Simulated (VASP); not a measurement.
Wanted: the native input for a VASP 6.6.1 run.

- Task: single point
- Functional: r2SCAN
- Potentials or basis: VASP PAW PBE potentials, release 64 (Si, O)
- Cutoff: 520 eV
- k mesh: 8 × 8 × 8
- Occupations: gaussian, width 0.02 eV
- Spin: no spin polarisation
- Dipole correction: no
- Further INCAR settings: ALGO = Normal; EDIFF = 1e-07; NBANDS = 25

SiO2:

```
Si O
1.0
    -2.43798    2.43798    3.65000
     2.43798   -2.43798    3.65000
     2.43798    2.43798   -3.65000
Si O
2 4
Direct
  0.00000 0.00000 0.00000
  0.75000 0.25000 0.50000
  0.98370 0.62500 0.85870
  0.37500 0.23370 0.35870
  0.76630 0.12500 0.14130
  0.87500 0.01630 0.64130
```

The input as run:

POSCAR

```
SiO2
1.0
   -2.4379842320      2.4379842320      3.6499987245
    2.4379842320     -2.4379842320      3.6499987245
    2.4379842320      2.4379842320     -3.6499987245
Si O
2 4
Direct
    0.0000000000      0.0000000000      0.0000000000
    0.7500000000      0.2500000000      0.5000000000
    0.9836992899      0.6250000000      0.8586992899
    0.3750000000      0.2336992899      0.3586992899
    0.7663007101      0.1250000000      0.1413007101
    0.8750000000      0.0163007101      0.6413007101
```

INCAR.step1

```
  PREC = Accurate
  ENCUT = 520
  ISMEAR = 0
  SIGMA = 0.02
  LREAL = F
  LASPH = T
  NELM = 60
  NBANDS = 25
  GGA = PE
  ALGO = Normal
  EDIFF = 1E-4
  LWAVE = T
  LCHARG = F
```

INCAR.step2

```
  PREC = Accurate
  ENCUT = 520
  EDIFF = 1E-7
  ISMEAR = 0
  SIGMA = 0.02
  LREAL = F
  LASPH = T
  NELM = 60
  ALGO = Normal
  ISIF = 2
  LWAVE = F
  LCHARG = F
  METAGGA = R2SCAN
  LMIXTAU = T
  NBANDS = 25
  ISTART = 1
```

KPOINTS

```
regular mesh
0
Gamma
  8 8 8
```

Potentials or basis: VASP PAW PBE potentials, release 64 (Si, O).

Run with:

```sh
$ cat potpaw_PBE.64/Si/POTCAR potpaw_PBE.64/O/POTCAR > POTCAR
$ cp INCAR.step1 INCAR
$ mpirun -np 1 vasp_std > vasp.out
$ cp INCAR.step2 INCAR
$ mpirun -np 1 vasp_std > vasp.out
```

Results of the run:

The pressure is 1.0 GPa and the largest force is 0.006 eV/Å. The band gap on the k mesh is 6.67 eV.

Caveat: the PAW data sets were made with another functional, which shifts forces and pressure a little.

Wall time 6.3 min on 1 thread of Intel(R) Xeon(R) Platinum 8488C (Sapphire Rapids) (shared host), peak memory 0.3 GiB.
